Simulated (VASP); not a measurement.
# InP (I-4m2) in VASP: notebook

Runs on InP. Level: HSE06. Tasks: single point.

Program: VASP 6.6.1. These are calculated values, not measurements. Logs are shortened: lines on timing, memory, paths and dates and some standing lists are left out, and cuts for length are marked.

## Step 1: The cell of the first run

It takes space group I-4m2 (No. 119, tetragonal). The conventional cell has a = 3.932 Å, b = 3.932 Å, c = 5.908 Å, α = 90.00°, β = 90.00°, γ = 90.00°. In (site symmetry -4m2) has 4 P at 2.46 Å within 3.2 Å. Within 3.2 Å of P (site symmetry -4m2) lie 4 In at 2.46 Å.

## Step 2: Single point, HSE06 (biaxial xy strain -5.9%)

Input file POSCAR:

```
InP
1.0
    0.0000000000      2.7806956815      2.9537876370
    2.7806956815      0.0000000000      2.9537876370
    2.7806956815      2.7806956815      0.0000000000
In P
1 1
Direct
    0.0000000000      0.0000000000      0.0000000000
    0.2500000000      0.2500000000      0.2500000000
```

Input file INCAR.step1:

```
SYSTEM = InP
  PREC = Accurate
  ENCUT = 520
  EDIFF = 1E-5
  ISMEAR = 0
  SIGMA = 0.01
  LREAL = .False.
  LASPH = .True.
  NELM = 100
  ALGO = Normal
  ISIF = 2
  LWAVE = .True.
  GGA = PE
  NBANDS = 16
  KPAR = 2
```

Input file INCAR.step2:

```
SYSTEM = InP
  PREC = Accurate
  ENCUT = 520
  EDIFF = 1E-6
  ISMEAR = 0
  SIGMA = 0.01
  LREAL = .False.
  LASPH = .True.
  NELM = 100
  ALGO = Normal
  ISIF = 2
  LWAVE = .False.
  LCHARG = .True.
  GGA = PE
  LHFCALC = .True.
  HFSCREEN = 0.2079
  PRECFOCK = Normal
  LVHAR = .True.
  ISTART = 1
  NBANDS = 16
  KPAR = 2
```

Input file KPOINTS:

```
regular mesh
0
Gamma
  6 6 6
  0 0 0
```

Potentials or basis: VASP PAW PBE potentials, release 64 (In_d, P).

Command:

```
> cat potpaw_PBE.64/In_d/POTCAR potpaw_PBE.64/P/POTCAR > POTCAR
> cp INCAR.step1 INCAR
> mpirun -np 2 vasp_std > vasp.out
> cp INCAR.step2 INCAR
> mpirun -np 2 vasp_std > vasp.out
```

OUTCAR:

```text
SYSTEM = InP
   PREC = Accurate
   ENCUT = 520
   EDIFF = 1E-6
   ISMEAR = 0
   LREAL = .False.
   LASPH = .True.
   NELM = 100
   ISIF = 2
   GGA = PE
   LHFCALC = .True.
   HFSCREEN = 0.2079
   PRECFOCK = Normal
   ISTART = 1

 ion  position               nearest neighbor table
   1  0.000  0.000  0.000-   2 2.46   2 2.46   2 2.46   2 2.46
   2  0.250  0.250  0.250-   1 2.46   1 2.46   1 2.46   1 2.46

  LATTYP: Found a body centered tetragonal cell.
 ALAT       =     3.9324975456
 C/A-ratio  =     1.5022451268

  Lattice vectors:

 A1 = (  -2.7806956815,   0.0000000000,   2.9537876370)
 A2 = (   2.7806956815,   0.0000000000,   2.9537876370)
 A3 = (   0.0000000000,   2.7806956815,  -2.9537876370)

Analysis of symmetry for initial positions (statically):
=====================================================================
 Subroutine PRICEL returns:
 Original cell was already a primitive cell.

 Routine SETGRP: Setting up the symmetry group for a
 body centered tetragonal supercell.

 Subroutine GETGRP returns: Found  8 space group operations
 (whereof  8 operations were pure point group operations)
 out of a pool of 16 trial point group operations.

The static configuration has the point symmetry D_2d.

Analysis of symmetry for dynamics (positions and initial velocities):
=====================================================================
 Subroutine PRICEL returns:
 Original cell was already a primitive cell.

 Routine SETGRP: Setting up the symmetry group for a
 body centered tetragonal supercell.

 Subroutine GETGRP returns: Found  8 space group operations
 (whereof  8 operations were pure point group operations)
 out of a pool of 16 trial point group operations.

The dynamic configuration has the point symmetry D_2d.

 Subroutine INISYM returns: Found  8 space group operations
 (whereof  8 operations are pure point group operations),
 and found     1 'primitive' translations

----------------------------------------------------------------------------------------

                                     Primitive cell

  volume of cell :      45.6790

  direct lattice vectors                    reciprocal lattice vectors
     0.000000000  2.780695682  2.953787637    -0.179811118  0.179811118  0.169274187
     2.780695682  0.000000000  2.953787637     0.179811118 -0.179811118  0.169274187
     2.780695682  2.780695682  0.000000000     0.179811118  0.179811118 -0.169274187

  length of vectors
     4.056738823  4.056738823  3.932497546     0.305479667  0.305479667  0.305479667

  position of ions in fractional coordinates (direct lattice)
     0.000000000  0.000000000  0.000000000
     0.250000000  0.250000000  0.250000000

  ion indices of the primitive-cell ions
   primitive index   ion index
                 1           1
                 2           2

----------------------------------------------------------------------------------------

 KPOINTS: regular mesh

Automatic generation of k-mesh.
 Grid dimensions read from file:
 generate k-points for:    6    6    6

 Generating k-lattice:

  Cartesian coordinates                     Fractional coordinates (reciprocal lattice)
    -0.029968520  0.029968520  0.028212364     0.166666667 -0.000000000  0.000000000
     0.029968520 -0.029968520  0.028212364    -0.000000000  0.166666667  0.000000000
     0.029968520  0.029968520 -0.028212364     0.000000000  0.000000000  0.166666667

  Length of vectors
     0.050913278  0.050913278  0.050913278

  Shift w.r.t. Gamma in fractional coordinates (k-lattice)
     0.000000000  0.000000000  0.000000000

 Subroutine IBZKPT returns following result:
 ===========================================

 Found     30 irreducible k-points:

 Following reciprocal coordinates:
            Coordinates               Weight
  0.000000  0.000000  0.000000      1.000000
  0.166667  0.000000  0.000000      8.000000
  0.333333  0.000000  0.000000      8.000000
  0.500000  0.000000  0.000000      4.000000
  0.166667  0.166667  0.000000      2.000000
  0.333333  0.166667  0.000000      8.000000
[... 16 lines left out ...]
  0.333333  0.000000  0.333333      4.000000
  0.500000  0.000000  0.333333     16.000000
 [... further k-points ...]
   k-points           NKPTS =     30   k-points in BZ     NKDIM =    216   number of bands    NBANDS=     16
   number of dos      NEDOS =    301   number of ions     NIONS =      2
   total plane-waves  NPLWV =  27000
   dimension x,y,z NGX =    30 NGY =   30 NGZ =   30
   dimension x,y,z NGXF=    60 NGYF=   60 NGZF=   60
   ions per type =               1   1
   NGX,Y,Z   is equivalent  to a cutoff of  12.29, 12.29, 12.68 a.u.
   NGXF,Y,Z  is equivalent  to a cutoff of  24.59, 24.59, 25.36 a.u.
 SYSTEM =  InP
   PREC   = accura    normal or accurate (medium, high low for compatibility)
   ISTART =      1    job   : 0-new  1-cont  2-samecut
   ICHARG =      0    charge: 1-file 2-atom 10-const
   ISPIN  =      1    spin polarized calculation?
   LNONCOLLINEAR =      F non collinear calculations
   LSORBIT =      F    spin-orbit coupling
   LASPH  =      T    aspherical Exc in radial PAW
   ENCUT  =  520.0 eV  38.22 Ry    6.18 a.u.   7.54  7.54  7.31*2*pi/ulx,y,z
   NELM   =    100;   NELMIN=  2; NELMDL=  0     # of ELM steps
   EDIFF  = 0.1E-05   stopping-criterion for ELM
   LREAL  =      F    real-space projection
   EDIFFG = 0.1E-04   stopping-criterion for IOM
   NSW    =      0    number of steps for IOM
   IBRION =     -1    ionic relax: 0-MD 1-quasi-New 2-CG
   NFREE  =      0    steps in history (QN), initial steepest desc. (CG)
   ISIF   =      2    stress and relaxation
   ISYM   =      3    0-nonsym 1-usesym 2-fastsym
   POTIM  = 0.5000    time-step for ionic-motion
   TEBEG  =    0.0;   TEEND  =   0.0 temperature during run
   PSTRESS=    0.0 pullay stress
   NELECT =      18.0000    total number of electrons
   NUPDOWN=      -1.0000    fix difference up-down
   EMIN   =  10.00;   EMAX   =-10.00  energy-range for DOS
   EFERMI =   0.00;   METHOD = LEGACY
   ISMEAR =     0;   SIGMA  =   0.01  broadening in eV -4-tet -1-fermi 0-gaus
   EFERMI_NEDOS =   21; number of points for ismear=-14 and -15
   IALGO  =     38    algorithm
   IMIX   =      1    mixing-type and parameters
     AMIX     =   0.40;   BMIX     =  1.00
     AMIX_MAG =   1.60;   BMIX_MAG =  1.00
  volume/ion in A,a.u.               =      22.84       154.13
  Fermi-wavevector in a.u.,A,eV,Ry     =   1.200218  2.268084 19.599521  1.440524
  Thomas-Fermi vector in A             =   2.336060
   LORBIT       =      0    0 simple, 1 ext, 2 COOP (PROOUT), +10 PAW based schemes
   GGA     = PE    functional components
   LHFCALC =     T    Hartree Fock is set to
   PRECFOCK=normal    Normal, Fast or Accurate (Low or Medium for compatibility)
   ENCUT4O =  -1.0   cutoff for four orbital integrals eV
   NKREDX  =     1    reduce k-point grid by
   NKREDY  =     1    reduce k-point grid by
   NKREDZ  =     1    reduce k-point grid by
   AEXX    =    0.2500 exact exchange contribution
   HFSCREEN=    0.2079 screening length (either q_TF or 0.3 A-1)
   HFSCREENC=   0.2079 screening length for correlation (either q_TF or 0.3 A-1)
   ENCUTFOCK=  -1.0 apply spherical cutoff to Coloumb kernel
   IVDW    =     0    specifies the selected vdW correction
   LEPSILON=     F    determine dielectric tensor
   LRPA    =     F    only Hartree local field effects (RPA)
 non-spin polarized calculation
 Gauss-broadening in eV      SIGMA  =   0.01
  energy-cutoff  :      520.00
  volume of cell :       45.68
 maximum number of plane-waves:      1251
  NGX = 24; NGY = 24; NGZ = 24

 number of electron      17.9999994 magnetization

 Free energy of the ion-electron system (eV)
  ---------------------------------------------------
  ext. energy  EPLUGINS =         0.00000000
  ---------------------------------------------------
  free energy    TOTEN  =        -9.80255118 eV

  energy without entropy =       -9.80255118  energy(sigma->0) =       -9.80255118

 E-fermi :   6.1222     XC(G=0):  -8.0761

 val. band max:        6.0007039651   @ k =   0.0000   0.0000   0.0000
 cond. band min:       7.9428063950   @ k =   0.0000   0.0000   0.0000
 fundamental gap:      1.9421024299
 Fermi energy:         6.1221875226

 k-point     1 :       0.0000    0.0000    0.0000
  band No.  band energies     occupation
      1     -10.2299      2.00000
      2     -10.1980      2.00000
      3     -10.1980      2.00000
      4      -9.9945      2.00000
      5      -9.9940      2.00000
      6      -7.6055      2.00000
[... 8 lines left out ...]
     15      16.1899      0.00000
     16      17.1109      0.00000

 k-point     2 :       0.1667    0.0000    0.0000
  band No.  band energies     occupation
      1     -10.2576      2.00000
      2     -10.1995      2.00000
      3     -10.1812      2.00000
      4      -9.9967      2.00000
      5      -9.9905      2.00000
      6      -7.2096      2.00000
[... 8 lines left out ...]
     15      15.9028      0.00000
     16      16.8112      0.00000

 k-point     3 :       0.3333    0.0000    0.0000
  band No.  band energies     occupation
      1     -10.3393      2.00000
      2     -10.1737      2.00000
      3     -10.1537      2.00000
      4      -9.9946      2.00000
      5      -9.9747      2.00000
      6      -6.1745      2.00000
[... 8 lines left out ...]
     15      16.1778      0.00000
     16      16.5142      0.00000

 k-point     4 :       0.5000    0.0000    0.0000
  band No.  band energies     occupation
      1     -10.3775      2.00000
      2     -10.1646      2.00000
      3     -10.1440      2.00000
      4      -9.9891      2.00000
      5      -9.9618      2.00000
      6      -5.3651      2.00000
[... 8 lines left out ...]
     15      17.7910      0.00000
     16      18.1750      0.00000
[... 324 lines left out ...]
 k-point    22 :      -0.3333    0.5000    0.1667
  band No.  band energies     occupation
      1     -10.4260      2.00000
      2     -10.1056      2.00000
      3     -10.0749      2.00000
      4     -10.0218      2.00000
      5      -9.9759      2.00000
      6      -4.5580      2.00000
[... 8 lines left out ...]
     15      18.7263      0.00000
     16      19.5350      0.00000

 k-point    23 :       0.3333    0.0000    0.3333
  band No.  band energies     occupation
      1     -10.4079      2.00000
      2     -10.1095      2.00000
      3     -10.0951      2.00000
      4     -10.0563      2.00000
      5      -9.9529      2.00000
      6      -5.6427      2.00000
[... 8 lines left out ...]
     15      17.2351      0.00000
     16      21.1793      0.00000

 k-point    24 :       0.5000    0.0000    0.3333
  band No.  band energies     occupation
      1     -10.4324      2.00000
      2     -10.1000      2.00000
      3     -10.0801      2.00000
      4     -10.0537      2.00000
      5      -9.9500      2.00000
      6      -4.7650      2.00000
[... 8 lines left out ...]
     15      18.0654      0.00000
     16      19.9530      0.00000

 [... further k-points ...]

------------------------ aborting loop because EDIFF is reached ----------------------------------------

  FORCE on cell =-STRESS in cart. coord.  units (eV):
  Direction    XX          YY          ZZ          XY          YZ          ZX
  --------------------------------------------------------------------------------------
  -------------------------------------------------------------------------------------
  Total        3.1767302      3.1767302      2.3620524      0.0000000     -0.0000000      0.0000000
  in kB      111.4229673    111.4229673     82.8483596      0.0000000     -0.0000000      0.0000000
  external PRESSURE =     101.8980981 kB  Pullay stress =       0.0000000 kB

 VOLUME and BASIS-vectors are now :
 -----------------------------------------------------------------------------
  energy-cutoff  :      520.00
  volume of cell :       45.68
      direct lattice vectors                 reciprocal lattice vectors
     0.000000000  2.780695682  2.953787637    -0.179811118  0.179811118  0.169274187
     2.780695682  0.000000000  2.953787637     0.179811118 -0.179811118  0.169274187
     2.780695682  2.780695682  0.000000000     0.179811118  0.179811118 -0.169274187

 POSITION                                       TOTAL-FORCE (eV/Angst)
 -----------------------------------------------------------------------------------
      0.00000      0.00000      0.00000        -0.000000     -0.000000      0.000000
      1.39035      1.39035      1.47689         0.000000      0.000000     -0.000000
 -----------------------------------------------------------------------------------
    total drift:                                0.000001      0.000001      0.000015

  FREE ENERGIE OF THE ION-ELECTRON SYSTEM (eV)
  ---------------------------------------------------
  free  energy   TOTEN  =        -9.8025511849 eV

  energy  without entropy=       -9.8025511849  energy(sigma->0) =       -9.80255118
```

Wall time 18 min (2 MPI ranks of AMD EPYC 9R45 (Zen 5), shared host); peak memory 0.27 GiB.

What came out:

| Property | Result |
| --- | --- |
| Free energy | -9.8026 eV |
| Pressure | 10.2 GPa |
| Band gap on the k mesh | 1.94 eV |

Stress tensor (GPa, compression positive):
```
11.14  0.00  0.00
 0.00 11.14  0.00
 0.00  0.00  8.28
```

Caveat: the cell differs from its parent crystal (biaxial xy strain -5.9%); the cell stands under pressure; the PAW data sets were made with another functional, which shifts forces and pressure a little; spin-orbit coupling is left out, which moves the levels of the heavy elements.

## Step 3: Single point, HSE06 (uniaxial x strain +1.9%)

Input file POSCAR:

```
InP
1.0
    0.0000000000      2.9537876370      2.9537876370
    3.0084327083      0.0000000000      2.9537876370
    3.0084327083      2.9537876370      0.0000000000
In P
1 1
Direct
    0.0000000000      0.0000000000      0.0000000000
    0.2500000000      0.2500000000      0.2500000000
```

Input file INCAR.step1:

```
SYSTEM = InP
ALGO     = Normal         ! electronic algorithm
EDIFF    = 1E-5           ! SCF threshold, eV
ENCUT    = 520            ! plane-wave cutoff, eV
GGA      = PE             ! functional
ISIF     = 2              ! what is computed and relaxed
ISMEAR   = 0              ! smearing method
KPAR     = 2            
LASPH    = .TRUE.         ! aspherical terms in the spheres
LCHARG   = .FALSE.        ! write CHGCAR
LREAL    = .FALSE.        ! projectors in reciprocal space
LWAVE    = .TRUE.         ! write WAVECAR
NBANDS   = 16             ! bands
NELM     = 80             ! most SCF steps
PREC     = Accurate       ! precision mode
SIGMA    = 0.01           ! smearing width, eV
```

Input file INCAR.step2:

```
SYSTEM = InP
ALGO     = Normal         ! electronic algorithm
EDIFF    = 1E-7           ! SCF threshold, eV
ENCUT    = 520            ! plane-wave cutoff, eV
GGA      = PE             ! functional
HFSCREEN = 0.2079         ! screening, 1/A
ISIF     = 2              ! what is computed and relaxed
ISMEAR   = 0              ! smearing method
ISTART   = 1            
KPAR     = 2            
LASPH    = .TRUE.         ! aspherical terms in the spheres
LCHARG   = .FALSE.        ! write CHGCAR
LHFCALC  = .TRUE.         ! exact exchange
LREAL    = .FALSE.        ! projectors in reciprocal space
LWAVE    = .FALSE.        ! write WAVECAR
NBANDS   = 16             ! bands
NELM     = 80             ! most SCF steps
PREC     = Accurate       ! precision mode
PRECFOCK = Normal       
SIGMA    = 0.01           ! smearing width, eV
```

Input file KPOINTS:

```
k-points
0
G
  6 6 6
  0 0 0
```

Potentials or basis: VASP PAW PBE potentials, release 64 (In_d, P).

Command:

```
> cat potpaw_PBE.64/In_d/POTCAR potpaw_PBE.64/P/POTCAR > POTCAR
> cp INCAR.step1 INCAR
> mpirun -np 2 vasp_std > vasp.out
> cp INCAR.step2 INCAR
> mpirun -np 2 vasp_std > vasp.out
```

Wall time 23 min (2 MPI ranks of AMD EPYC 9R45 (Zen 5), shared host); peak memory 0.28 GiB.

Results (log left out):

```
Free energy            : -9.9787 eV
Pressure               : -1.5 GPa
Band gap on the k mesh : 1.21 eV
```

Stress tensor (GPa, compression positive):
```
-2.13  0.00  0.00
 0.00 -1.23  0.00
 0.00  0.00 -1.23
```

Levels at points of the mesh, in eV from the valence-band top:
```tsv
k point	band 7	band 8	band 9	band 10	band 11	band 12
(0.00, 0.00, 0.00)	-0.09	0.00	0.00	1.21	4.87	4.87
(0.50, 0.00, 0.00)	-6.04	-1.09	-0.96	2.10	5.55	5.68
(0.50, 0.50, 0.00)	-6.04	-2.46	-2.45	2.37	2.90	10.15
(0.00, 0.50, 0.50)	-6.16	-2.35	-2.35	2.47	3.07	9.98
```

Caveat: the cell differs from its parent crystal (uniaxial x strain +1.9%); the PAW data sets were made with another functional, which shifts forces and pressure a little; spin-orbit coupling is left out, which moves the levels of the heavy elements.
